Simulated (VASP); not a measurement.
Here is a VASP 6.6.1 calculation.

Contents of INCAR:

```
SYSTEM = MnCuO2
ALGO = Normal
EDIFF = 1E-6
ENCUT = 520
GGA = CA
ISIF = 2
ISMEAR = 0
ISPIN = 2
LASPH = .TRUE.
LCHARG = .FALSE.
LDAU = .TRUE.
LDAUJ = 0.9 0.9 0
LDAUL = 2 2 -1
LDAUPRINT = 1
LDAUTYPE = 1
LDAUU = 4 4 0
LMAXMIX = 4
LORBIT = 11
LREAL = .FALSE.
LWAVE = .FALSE.
MAGMOM = 3.66 0.74 0.55 0.55
NBANDS = 30
NELM = 150
NUPDOWN = 6.6
PREC = Accurate
SIGMA = 0.05
```

Contents of KPOINTS:

```
k-points
0
G
  7 7 4
  0 0 0
```

File POSCAR:

```
MnCuO2
1.0
    2.7650002500     -1.4420001300      0.0000000000
    2.7650002500      1.4420001300      0.0000000000
   -1.4867101300      0.0000000000      5.7075505200
Mn Cu O
1 1 2
Direct
    0.0000000000      0.0000000000      0.0000000000
    0.5000000000      0.5000000000      0.5000000000
    0.4160000000      0.4160000000      0.1430000000
    0.5840000000      0.5840000000      0.8570000000
```

Potentials or basis: VASP PAW LDA potentials, release 64 (Mn_pv, Cu, O).

Launch:

```sh
$ cat potpaw_LDA.64/Mn_pv/POTCAR potpaw_LDA.64/Cu/POTCAR potpaw_LDA.64/O/POTCAR > POTCAR
$ mpirun -np 1 vasp_std > vasp.out
```

(1) What does it give for the largest force?

(2) Estimate the pressure.

## Answers

(1) 5.675 eV/Å.

(2) 30.6 GPa.

Caveat: the moment is held away from its start; the stress differs along the axes, from 16 to 58 GPa; the total moment is fixed, so each spin has its own Fermi level and the state may be an excited one; forces of over 1 eV/Å act on the atoms, so gaps and moduli don't describe the material at rest.

The LDA+U single point behind this (4 atoms in its input) took 3.1 min of wall time on one MPI rank of Intel Xeon Platinum 8259CL (Skylake/Cascade Lake). The host was shared, so the time is rough.
